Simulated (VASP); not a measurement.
# WBr4Cl2 (P-4m2) in VASP: single point with PBE

Aim: the single point of WBr4Cl2 with PBE.

Everything below comes from runs of VASP 6.6.1. Logs are shortened: lines on timing, memory, paths and dates and some standing lists are left out, and cuts for length are marked.

## (1) The cell of the first run

The structure is tetragonal, space group P-4m2 (No. 115). Conventional cell: a = 4.310 Å, b = 4.310 Å, c = 10.641 Å, α = 90.00°, β = 90.00°, γ = 90.00°. W (site symmetry -4m2) has 4 Br at 2.60 Å and 4 Cl at 2.63 Å within 3.4 Å. Within 3.4 Å of Br (site symmetry 2mm) lie 2 W at 2.60 Å and 5 Cl at 2.97 to 3.05 Å. Within 4.0 Å of Br (site symmetry -4m2) lie 4 Br at 3.05 Å. Br (site symmetry -4m2) has 4 Br at 3.05 Å within 4.0 Å. Cl (site symmetry 2mm) has 2 W at 2.63 Å and 5 Br at 2.97 to 3.05 Å within 3.5 Å.

The cell was generated, and may not be a known phase.

## (2) Single point, PBE

INCAR reads:

```
ALGO = Normal ; EDIFF = 1E-6
ENCUT = 500 ; GGA = PE
GGA_COMPAT = False ; ISIF = 2
ISMEAR = 0 ; LASPH = True
LCHARG = False ; LREAL = False
LWAVE = False ; NBANDS = 37
NELM = 120 ; PREC = Accurate
SIGMA = 0.15
```

KPOINTS reads:

```
k-points
0
Gamma
  3 3 1
```

POSCAR reads:

```
WBr4Cl2
1.0
    4.3101152910      0.0000000000      0.0000000000
    0.0000000000      4.3101152910      0.0000000000
    0.0000000000      0.0000000000     10.6411384438
W Br Cl
1 4 2
Direct
    0.5000000000      0.5000000000      0.5000000000
    0.5000000000      0.0000000000      0.3637451982
    0.0000000000      0.5000000000      0.6362548018
    0.5000000000      0.5000000000      0.0000000000
    0.0000000000      0.0000000000      0.0000000000
    0.5000000000      0.0000000000      0.6424743538
    0.0000000000      0.5000000000      0.3575256462
```

Potentials or basis: VASP PAW PBE potentials, release 64 (W_sv, Br, Cl).

Command:

```
cat potpaw_PBE.64/W_sv/POTCAR potpaw_PBE.64/Br/POTCAR potpaw_PBE.64/Cl/POTCAR > POTCAR
mpirun -np 1 vasp_std > vasp.out
```

OUTCAR:

```text
EDIFF = 1E-6
   ENCUT = 500
   GGA = PE
   ISIF = 2
   ISMEAR = 0
   LASPH = True
   LREAL = False
   NELM = 120
   PREC = Accurate

 ion  position               nearest neighbor table
   1  0.500  0.500  0.500-   2 2.60   3 2.60   2 2.60   3 2.60   6 2.63   6 2.63   7 2.63   7 2.63

   2  0.500  0.000  0.364-   1 2.60   1 2.60
   3  0.000  0.500  0.636-   1 2.60   1 2.60
   4  0.500  0.500  0.000-
   5  0.000  0.000  0.000-
   6  0.500  0.000  0.642-   1 2.63   1 2.63
   7  0.000  0.500  0.358-   1 2.63   1 2.63

  LATTYP: Found a simple tetragonal cell.
 ALAT       =     4.3101152910
 C/A-ratio  =     2.4688755927

  Lattice vectors:

 A1 = (   4.3101152910,   0.0000000000,   0.0000000000)
 A2 = (   0.0000000000,   4.3101152910,   0.0000000000)
 A3 = (   0.0000000000,   0.0000000000,  10.6411384438)

Analysis of symmetry for initial positions (statically):
=====================================================================
 Subroutine PRICEL returns:
 Original cell was already a primitive cell.

 Routine SETGRP: Setting up the symmetry group for a
 simple tetragonal supercell.

 Subroutine GETGRP returns: Found  8 space group operations
 (whereof  8 operations were pure point group operations)
 out of a pool of 16 trial point group operations.

The static configuration has the point symmetry D_2d.

Analysis of symmetry for dynamics (positions and initial velocities):
=====================================================================
 Subroutine PRICEL returns:
 Original cell was already a primitive cell.

 Routine SETGRP: Setting up the symmetry group for a
 simple tetragonal supercell.

 Subroutine GETGRP returns: Found  8 space group operations
 (whereof  8 operations were pure point group operations)
 out of a pool of 16 trial point group operations.

The dynamic configuration has the point symmetry D_2d.

 Subroutine INISYM returns: Found  8 space group operations
 (whereof  8 operations are pure point group operations),
 and found     1 'primitive' translations

----------------------------------------------------------------------------------------

                                     Primitive cell

  volume of cell :     197.6814

[... 75 lines left out ...]
   NELM   =    120;   NELMIN=  2; NELMDL= -5     # of ELM steps
   EDIFF  = 0.1E-05   stopping-criterion for ELM
   LREAL  =      F    real-space projection
   EDIFFG = 0.1E-04   stopping-criterion for IOM
   NSW    =      0    number of steps for IOM
   IBRION =     -1    ionic relax: 0-MD 1-quasi-New 2-CG
   NFREE  =      0    steps in history (QN), initial steepest desc. (CG)
   ISIF   =      2    stress and relaxation
   ISYM   =      2    0-nonsym 1-usesym 2-fastsym
   POTIM  = 0.5000    time-step for ionic-motion
   TEBEG  =    0.0;   TEEND  =   0.0 temperature during run
   PSTRESS=    0.0 pullay stress
   NELECT =      56.0000    total number of electrons
   NUPDOWN=      -1.0000    fix difference up-down
   EMIN   =  10.00;   EMAX   =-10.00  energy-range for DOS
   EFERMI =   0.00;   METHOD = LEGACY
   ISMEAR =     0;   SIGMA  =   0.15  broadening in eV -4-tet -1-fermi 0-gaus
   EFERMI_NEDOS =   21; number of points for ismear=-14 and -15
   IALGO  =     38    algorithm
   IMIX   =      4    mixing-type and parameters
     AMIX     =   0.40;   BMIX     =  1.00
     AMIX_MAG =   1.60;   BMIX_MAG =  1.00
  volume/ion in A,a.u.               =      28.24       190.57
  Fermi-wavevector in a.u.,A,eV,Ry     =   1.075183  2.031800 15.728574  1.156018
  Thomas-Fermi vector in A             =   2.211032
   LORBIT       =      0    0 simple, 1 ext, 2 COOP (PROOUT), +10 PAW based schemes
   GGA     = PE    functional components
   LHFCALC =     F    Hartree Fock is set to
   AEXX    =    0.0000 exact exchange contribution
   IVDW    =     0    specifies the selected vdW correction
   LEPSILON=     F    determine dielectric tensor
   LRPA    =     F    only Hartree local field effects (RPA)
 non-spin polarized calculation
 Gauss-broadening in eV      SIGMA  =   0.15
  energy-cutoff  :      500.00
  volume of cell :      197.68
 maximum number of plane-waves:      5049
 NGX is ok and might be reduce to    32

 number of electron      55.9999983 magnetization

 Free energy of the ion-electron system (eV)
  ---------------------------------------------------
  ext. energy  EPLUGINS =         0.00000000
  ---------------------------------------------------
  free energy    TOTEN  =       -23.32274178 eV

  energy without entropy =      -23.24330688  energy(sigma->0) =      -23.28302433

 E-fermi :   1.6498     XC(G=0):  -8.5218

 val. band max:        1.6267086025   @ k =   0.3333   0.3333   0.0000
 cond. band min:       1.6687655738   @ k =   0.3333   0.3333   0.0000
 fundamental gap:      0.0420569713
 Fermi energy:         1.6497714483

 k-point     1 :       0.0000    0.0000    0.0000
  band No.  band energies     occupation
      1     -73.4959      2.00000
      2     -37.7603      2.00000
      3     -37.7603      2.00000
      4     -37.2884      2.00000
      5     -14.9418      2.00000
      6     -14.0365      2.00000
[... 109 lines left out ...]
     36       8.7868      0.00000
     37       9.4856      0.00000

------------------------ aborting loop because EDIFF is reached ----------------------------------------

  FORCE on cell =-STRESS in cart. coord.  units (eV):
  Direction    XX          YY          ZZ          XY          YZ          ZX
  --------------------------------------------------------------------------------------
  -------------------------------------------------------------------------------------
  Total        0.0865665      0.0865665      0.4391974      0.0000000      0.0000000      0.0000000
  in kB        0.7016082      0.7016082      3.5596268      0.0000000      0.0000000      0.0000000
  external PRESSURE =       1.6542810 kB  Pullay stress =       0.0000000 kB

 VOLUME and BASIS-vectors are now :
 -----------------------------------------------------------------------------
  energy-cutoff  :      500.00
  volume of cell :      197.68
      direct lattice vectors                 reciprocal lattice vectors
     4.310115291  0.000000000  0.000000000     0.232012355  0.000000000  0.000000000
     0.000000000  4.310115291  0.000000000     0.000000000  0.232012355  0.000000000
     0.000000000  0.000000000 10.641138444     0.000000000  0.000000000  0.093974907

 POSITION                                       TOTAL-FORCE (eV/Angst)
 -----------------------------------------------------------------------------------
      2.15506      2.15506      5.32057         0.000000      0.000000      0.000000
      2.15506      0.00000      3.87066         0.000000     -0.000000     -0.074646
      0.00000      2.15506      6.77048         0.000000     -0.000000      0.074646
      2.15506      2.15506      0.00000         0.000000     -0.000000      0.000000
      0.00000      0.00000      0.00000         0.000000     -0.000000      0.000000
      2.15506      0.00000      6.83666        -0.000000     -0.000000      0.019601
      0.00000      2.15506      3.80448        -0.000000     -0.000000     -0.019601
 -----------------------------------------------------------------------------------
    total drift:                                0.000000      0.000000     -0.000000

  FREE ENERGIE OF THE ION-ELECTRON SYSTEM (eV)
  ---------------------------------------------------
  free  energy   TOTEN  =       -23.3227417792 eV

  energy  without entropy=      -23.2433068784  energy(sigma->0) =      -23.28302433
```

stdout:

```text
POSCAR found type information on POSCAR W BrCl
 POSCAR found :  3 types and       7 ions
 scaLAPACK will be used
 LDA part: xc-table for (Slater+PW92), standard interpolation
 POSCAR, INCAR and KPOINTS ok, starting setup
 FFT: planning ... GRIDC
 FFT: planning ... GRID_SOFT
 FFT: planning ... GRID
 WAVECAR not read
 entering main loop
```

Wall time 33 s (1 thread of Intel Xeon (Emerald Rapids), shared host); peak memory 0.27 GiB.

Results:

```
Free energy            : -23.3227 eV
Pressure               : 0.2 GPa
Largest force          : 0.075 eV/Å
Band gap on the k mesh : zero (bands 28 and 29 overlap by 0.24 eV)
```

Forces on the atoms (eV/Å):
```
W    0.000  0.000  0.000
Br   0.000  0.000 -0.075
Br   0.000  0.000  0.075
Br   0.000  0.000  0.000
Br   0.000  0.000  0.000
Cl   0.000  0.000  0.020
Cl   0.000  0.000 -0.020
```

Caveat: the k points lie up to 0.59 Å⁻¹ apart; spin-orbit coupling is left out, which moves the levels of the heavy elements; this functional lacks dispersion, which binds layers or chains, so the pressure and a relaxed spacing across them are unreliable.

The gap in the log of VASP goes by the Fermi energy; the results here count the filled bands.